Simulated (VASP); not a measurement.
# BaTiO3 (P4/mmm) in VASP: relaxation of cell and atoms with PBEsol

Aim: the relaxation of cell and atoms of BaTiO3 with PBEsol.

Program: VASP 6.6.1. These are calculated values, not measurements. Logs are shortened: lines on timing, memory, paths and dates and some standing lists are left out, and cuts for length are marked.

### Step 1. The cell of the first run

The structure is tetragonal, space group P4/mmm (No. 123). The conventional cell has a = 3.990 Å, b = 3.990 Å, c = 4.041 Å, α = 90.00°, β = 90.00°, γ = 90.00°. Ba (site symmetry 4/mmm) has 12 O at 2.82 to 2.84 Å and 8 Ti at 3.47 Å within 3.7 Å. Within 2.6 Å of Ti (site symmetry 4/mmm) lie 6 O at 2.00 to 2.02 Å. Within 2.7 Å of O (site symmetry 4/mmm) lie 2 Ti at 2.02 Å. O (site symmetry mmm) has 2 Ti at 2.00 Å within 2.6 Å.

### Step 2. Relaxation of cell and atoms, PBEsol

The input, INCAR:

```
SYSTEM = BaTiO3
PREC = Accurate
ENCUT = 600
EDIFF = 1E-7
ISMEAR = 0
SIGMA = 0.02
LREAL = .FALSE.
LASPH = .TRUE.
NELM = 120
ALGO = Normal
ISIF = 3
LWAVE = .FALSE.
LCHARG = .FALSE.
GGA = PS
IBRION = 2
NSW = 100
EDIFFG = -0.002
GGA_COMPAT = .FALSE.
NELMIN = 4
```

The input, KPOINTS:

```
regular mesh
0
G
  4 4 4
  0 0 0
```

The input, POSCAR:

```
BaTiO3
1.0
    3.9905000000      0.0000000000      0.0000000000
    0.0000000000      3.9905000000      0.0000000000
    0.0000000000      0.0000000000      4.0412000000
Ba Ti O
1 1 3
Direct
    0.0000000000      0.0000000000      0.0000000000
    0.5000000000      0.5000000000      0.5000000000
    0.5000000000      0.5000000000      0.0000000000
    0.0000000000      0.5000000000      0.5000000000
    0.5000000000      0.0000000000      0.5000000000
```

Potentials or basis: VASP PAW PBE potentials, release 64 (Ba_sv, Ti_sv, O).

Run with:

```bash
> cat potpaw_PBE.64/Ba_sv/POTCAR potpaw_PBE.64/Ti_sv/POTCAR potpaw_PBE.64/O/POTCAR > POTCAR
> mpirun -np 1 vasp_std > vasp.out
```

OUTCAR:

```text
SYSTEM = BaTiO3
   PREC = Accurate
   ENCUT = 600
   EDIFF = 1E-7
   ISMEAR = 0
   LREAL = .FALSE.
   LASPH = .TRUE.
   NELM = 120
   ISIF = 3
   GGA = PS
   IBRION = 2
   NSW = 100
   EDIFFG = -0.002
   NELMIN = 4

 ion  position               nearest neighbor table
   1  0.000  0.000  0.000-   3 2.82   3 2.82   3 2.82   3 2.82   5 2.84   4 2.84   4 2.84   4 2.84
                             5 2.84   5 2.84   5 2.84   4 2.84   2 3.47   2 3.47   2 3.47   2 3.47
   2  0.500  0.500  0.500-   4 2.00   5 2.00   5 2.00   4 2.00   3 2.02   3 2.02   1 3.47   1 3.47
                             1 3.47   1 3.47   1 3.47   1 3.47   1 3.47   1 3.47
   3  0.500  0.500  0.000-   2 2.02   2 2.02   1 2.82   1 2.82   1 2.82   1 2.82
   4  0.000  0.500  0.500-   2 2.00   2 2.00   1 2.84   1 2.84   1 2.84   1 2.84
   5  0.500  0.000  0.500-   2 2.00   2 2.00   1 2.84   1 2.84   1 2.84   1 2.84

  LATTYP: Found a simple tetragonal cell.
 ALAT       =     3.9905000000
 C/A-ratio  =     1.0127051748

  Lattice vectors:

 A1 = (   3.9905000000,   0.0000000000,   0.0000000000)
 A2 = (   0.0000000000,   3.9905000000,   0.0000000000)
 A3 = (   0.0000000000,   0.0000000000,   4.0412000000)

Analysis of symmetry for initial positions (statically):
=====================================================================
 Subroutine PRICEL returns:
 Original cell was already a primitive cell.

 Routine SETGRP: Setting up the symmetry group for a
 simple tetragonal supercell.

 Subroutine GETGRP returns: Found 16 space group operations
 (whereof 16 operations were pure point group operations)
 out of a pool of 16 trial point group operations.

The static configuration has the point symmetry D_4h.

Analysis of symmetry for dynamics (positions and initial velocities):
=====================================================================
 Subroutine PRICEL returns:
 Original cell was already a primitive cell.

 Routine SETGRP: Setting up the symmetry group for a
 simple tetragonal supercell.

 Subroutine GETGRP returns: Found 16 space group operations
 (whereof 16 operations were pure point group operations)
 out of a pool of 16 trial point group operations.

The dynamic configuration has the point symmetry D_4h.

 Subroutine INISYM returns: Found 16 space group operations
 (whereof 16 operations are pure point group operations),
 and found     1 'primitive' translations

----------------------------------------------------------------------------------------

                                     Primitive cell

  volume of cell :      64.3524

  direct lattice vectors                    reciprocal lattice vectors
     3.990500000  0.000000000  0.000000000     0.250595164  0.000000000  0.000000000
     0.000000000  3.990500000  0.000000000     0.000000000  0.250595164  0.000000000
     0.000000000  0.000000000  4.041200000     0.000000000  0.000000000  0.247451252

  length of vectors
     3.990500000  3.990500000  4.041200000     0.250595164  0.250595164  0.247451252

  position of ions in fractional coordinates (direct lattice)
     0.000000000  0.000000000  0.000000000
     0.500000000  0.500000000  0.500000000
     0.500000000  0.500000000  0.000000000
     0.000000000  0.500000000  0.500000000
     0.500000000  0.000000000  0.500000000

  ion indices of the primitive-cell ions
   primitive index   ion index
                 1           1
                 2           2
                 3           3
                 4           4
                 5           5

----------------------------------------------------------------------------------------

 KPOINTS: regular mesh

Automatic generation of k-mesh.
 Grid dimensions read from file:
 generate k-points for:    4    4    4

 Generating k-lattice:

  Cartesian coordinates                     Fractional coordinates (reciprocal lattice)
     0.062648791  0.000000000  0.000000000     0.250000000  0.000000000  0.000000000
     0.000000000  0.062648791  0.000000000     0.000000000  0.250000000  0.000000000
     0.000000000  0.000000000  0.061862813     0.000000000  0.000000000  0.250000000

  Length of vectors
     0.062648791  0.062648791  0.061862813

  Shift w.r.t. Gamma in fractional coordinates (k-lattice)
     0.000000000  0.000000000  0.000000000

 Subroutine IBZKPT returns following result:
 ===========================================

 Found     18 irreducible k-points:

 Following reciprocal coordinates:
            Coordinates               Weight
  0.000000  0.000000  0.000000      1.000000
  0.250000  0.000000  0.000000      4.000000
  0.500000  0.000000  0.000000      2.000000
  0.250000  0.250000  0.000000      4.000000
  0.500000  0.250000  0.000000      4.000000
  0.500000  0.500000  0.000000      1.000000
[... 10 lines left out ...]
  0.500000  0.250000  0.500000      4.000000
  0.500000  0.500000  0.500000      1.000000
   k-points           NKPTS =     18   k-points in BZ     NKDIM =     18   number of bands    NBANDS=     24
   number of dos      NEDOS =    301   number of ions     NIONS =      5
   total plane-waves  NPLWV =  32768
   dimension x,y,z NGX =    32 NGY =   32 NGZ =   32
   dimension x,y,z NGXF=    64 NGYF=   64 NGZF=   64
   ions per type =               1   1   3
   NGX,Y,Z   is equivalent  to a cutoff of  13.33, 13.33, 13.16 a.u.
   NGXF,Y,Z  is equivalent  to a cutoff of  26.66, 26.66, 26.33 a.u.
 SYSTEM =  BaTiO3
   PREC   = accura    normal or accurate (medium, high low for compatibility)
   ISTART =      0    job   : 0-new  1-cont  2-samecut
   ICHARG =      2    charge: 1-file 2-atom 10-const
   ISPIN  =      1    spin polarized calculation?
   LNONCOLLINEAR =      F non collinear calculations
   LSORBIT =      F    spin-orbit coupling
   LASPH  =      T    aspherical Exc in radial PAW
   ENCUT  =  600.0 eV  44.10 Ry    6.64 a.u.   7.97  7.97  8.07*2*pi/ulx,y,z
   NELM   =    120;   NELMIN=  4; NELMDL= -5     # of ELM steps
   EDIFF  = 0.1E-06   stopping-criterion for ELM
   LREAL  =      F    real-space projection
   EDIFFG = -.2E-02   stopping-criterion for IOM
   NSW    =    100    number of steps for IOM
   IBRION =      2    ionic relax: 0-MD 1-quasi-New 2-CG
   NFREE  =      1    steps in history (QN), initial steepest desc. (CG)
   ISIF   =      3    stress and relaxation
   ISYM   =      2    0-nonsym 1-usesym 2-fastsym
   POTIM  = 0.5000    time-step for ionic-motion
   TEBEG  =    0.0;   TEEND  =   0.0 temperature during run
   PSTRESS=    0.0 pullay stress
   NELECT =      40.0000    total number of electrons
   NUPDOWN=      -1.0000    fix difference up-down
   EMIN   =  10.00;   EMAX   =-10.00  energy-range for DOS
   EFERMI =   0.00;   METHOD = LEGACY
   ISMEAR =     0;   SIGMA  =   0.02  broadening in eV -4-tet -1-fermi 0-gaus
   EFERMI_NEDOS =   21; number of points for ismear=-14 and -15
   IALGO  =     38    algorithm
   IMIX   =      4    mixing-type and parameters
     AMIX     =   0.40;   BMIX     =  1.00
     AMIX_MAG =   1.60;   BMIX_MAG =  1.00
  volume/ion in A,a.u.               =      12.87        86.85
  Fermi-wavevector in a.u.,A,eV,Ry     =   1.397140  2.640211 26.558564  1.951999
  Thomas-Fermi vector in A             =   2.520425
   LORBIT       =      0    0 simple, 1 ext, 2 COOP (PROOUT), +10 PAW based schemes
   GGA     = PS    functional components
   LHFCALC =     F    Hartree Fock is set to
   AEXX    =    0.0000 exact exchange contribution
   IVDW    =     0    specifies the selected vdW correction
   LEPSILON=     F    determine dielectric tensor
   LRPA    =     F    only Hartree local field effects (RPA)
 conjugate gradient relaxation of ions
 non-spin polarized calculation
 Gauss-broadening in eV      SIGMA  =   0.02
  energy-cutoff  :      600.00
  volume of cell :       64.35
 maximum number of plane-waves:      2192
 NGX is ok and might be reduce to    32

--------------------------------------- Ionic step        1  -------------------------------------------

 number of electron      40.0000000 magnetization

 Free energy of the ion-electron system (eV)
  ---------------------------------------------------
  ext. energy  EPLUGINS =         0.00000000
  ---------------------------------------------------
  free energy    TOTEN  =       -41.95676710 eV

  energy without entropy =      -41.95676710  energy(sigma->0) =      -41.95676710

------------------------ aborting loop because EDIFF is reached ----------------------------------------

  FORCE on cell =-STRESS in cart. coord.  units (eV):
  Direction    XX          YY          ZZ          XY          YZ          ZX
  --------------------------------------------------------------------------------------
  -------------------------------------------------------------------------------------
  Total       -0.9051748     -0.9051748     -1.8458850      0.0000000      0.0000000      0.0000000
  in kB      -22.5360634    -22.5360634    -45.9568488      0.0000000      0.0000000      0.0000000
  external PRESSURE =     -30.3429918 kB  Pullay stress =       0.0000000 kB
[... 98 lines left out ...]
  FREE ENERGIE OF THE ION-ELECTRON SYSTEM (eV)
  ---------------------------------------------------
  free  energy   TOTEN  =       -41.9702840977 eV

  energy  without entropy=      -41.9702840977  energy(sigma->0) =      -41.97028410

[... ionic steps 4 to 7 ...]

--------------------------------------- Ionic step        8  -------------------------------------------

 number of electron      39.9999987 magnetization

------------------------ aborting loop because EDIFF is reached ----------------------------------------

  FORCE on cell =-STRESS in cart. coord.  units (eV):
  Direction    XX          YY          ZZ          XY          YZ          ZX
  --------------------------------------------------------------------------------------
  -------------------------------------------------------------------------------------
  Total       -0.0007337     -0.0007337     -0.0159996      0.0000000      0.0000000      0.0000000
  in kB       -0.0185957     -0.0185957     -0.4055238      0.0000000      0.0000000      0.0000000
  external PRESSURE =      -0.1475717 kB  Pullay stress =       0.0000000 kB
[... 63 lines left out ...]
  energy  without entropy=      -41.9719288922  energy(sigma->0) =      -41.97192889

--------------------------------------- Ionic step       10  -------------------------------------------

 number of electron      39.9999987 magnetization

 Free energy of the ion-electron system (eV)
  ---------------------------------------------------
  ext. energy  EPLUGINS =         0.00000000
  ---------------------------------------------------
  free energy    TOTEN  =       -41.97192892 eV

  energy without entropy =      -41.97192892  energy(sigma->0) =      -41.97192892

 E-fermi :   4.0023     XC(G=0): -11.5937

 val. band max:        3.8062711400   @ k =   0.5000   0.5000   0.5000
 cond. band min:       5.5145532076   @ k =   0.0000   0.0000   0.0000
 fundamental gap:      1.7082820676
 Fermi energy:         4.0022858461

 k-point     1 :       0.0000    0.0000    0.0000
  band No.  band energies     occupation
      1     -52.5284      2.00000
      2     -28.8598      2.00000
      3     -28.8598      2.00000
      4     -28.8598      2.00000
      5     -20.9230      2.00000
      6     -13.0428      2.00000
[... 507 lines left out ...]
  FREE ENERGIE OF THE ION-ELECTRON SYSTEM (eV)
  ---------------------------------------------------
  free  energy   TOTEN  =       -41.9719289212 eV

  energy  without entropy=      -41.9719289212  energy(sigma->0) =      -41.97192892

 reached required accuracy - stopping structural energy minimisation
```

Run time: 2.3 min. Hardware: 1 thread of Intel Xeon 8481C, shared host; peak memory 0.21 GiB.

Results:

```
Free energy                           : -41.9719 eV
Relaxed volume                        : 12.64 Å³/atom
Relaxed cell                          : a = 3.983 Å, b = 3.983 Å, c = 3.984 Å, α = 90.00°, β = 90.00°, γ = 90.00°
Space group after relaxing (to 0.1 Å) : Pm-3m (No. 221)
Energy gained by relaxing             : 3.0 meV/atom
Ionic steps                           : 10
Pressure after relaxing               : 0.0 GPa
Band gap on the k mesh                : 1.71 eV (least direct gap 1.84 eV)
```

The path:
| step | energy change (eV) | largest force (eV/Å) | pressure (GPa) | volume (Å³) |
| --- | --- | --- | --- | --- |
| 1 | 0.0000 | 0.0000 | -3.03 | 64.35 |
| 2 | -0.0038 | 0.0000 | 3.26 | 62.11 |
| 3 | -0.0135 | 0.0000 | 0.26 | 63.12 |
| 4 | -0.0151 | 0.0000 | 0.08 | 63.18 |
| 5 | -0.0152 | 0.0000 | 0.02 | 63.20 |
| 6 | -0.0152 | 0.0000 | 0.03 | 63.20 |
| 7 | -0.0152 | 0.0000 | -0.01 | 63.22 |
| 8 | -0.0152 | 0.0000 | -0.01 | 63.21 |
| 9 | -0.0152 | 0.0000 | 0.00 | 63.21 |
| 10 | -0.0152 | 0.0000 | 0.01 | 63.20 |

Final structure:
```xyz
5
Lattice="3.9832 0.0000 0.0000 0.0000 3.9832 0.0000 0.0000 0.0000 3.9836" Properties=species:S:1:pos:R:3 pbc="T T T"
Ba    0.0000    0.0000    0.0000
Ti    1.9916    1.9916    1.9918
O     1.9916    1.9916    0.0000
O     0.0000    1.9916    1.9918
O     1.9916    0.0000    1.9918
```

Caveat: the PAW data sets were made with another functional, which shifts forces and pressure a little; spin-orbit coupling is left out, which moves the levels of the heavy elements. A k mesh can miss the band edges.
